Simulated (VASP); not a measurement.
Set up this calculation in VASP 6.6.1, as the native input.

```
Task                   : single point
Functional             : PBE
Potentials or basis    : VASP PAW PBE potentials, release 64 (Al)
Cutoff                 : 400 eV
k mesh                 : 12 × 12 × 12
Occupations            : gaussian, width 0.1 eV
Spin                   : no spin polarisation
Dipole correction      : no
Further INCAR settings : ALGO = Normal; EDIFF = 1e-06; NBANDS = 8
```

The structure of Al lies in POSCAR:

```
Al
1.0
    2.9975090000      0.0000000000      0.0000000000
    0.0000000000      2.9975090000      0.0000000000
    0.0000000000      0.0000000000      2.9975090000
Al
1
Direct
    0.0000000000      0.0000000000      0.0000000000
```

These files were run (other wordings do the same):

INCAR

```
SYSTEM = Al
  PREC = Accurate
  ENCUT = 400
  EDIFF = 1E-6
  ISMEAR = 0
  SIGMA = 0.1
  LREAL = .FALSE.
  LASPH = .TRUE.
  NELM = 120
  ALGO = Normal
  ISIF = 2
  LWAVE = .FALSE.
  LCHARG = .FALSE.
  GGA = PE
  NBANDS = 8
  GGA_COMPAT = .FALSE.
```

KPOINTS

```
Automatic mesh
0
G
  12 12 12
  0 0 0
```

Potentials or basis: VASP PAW PBE potentials, release 64 (Al).

The run is started by

```console
$ cat potpaw_PBE.64/Al/POTCAR > POTCAR
$ mpirun -np 1 vasp_std > vasp.out
```

Results of the run:

- Pressure: -8.4 GPa
- Band gap on the k mesh: zero (an odd number of electrons rules out a gap without spin polarisation)

Run time: 4.6 s on 1 thread of AMD EPYC 7R13 Processor (Zen 3) (shared host), peak memory 0.09 GiB.
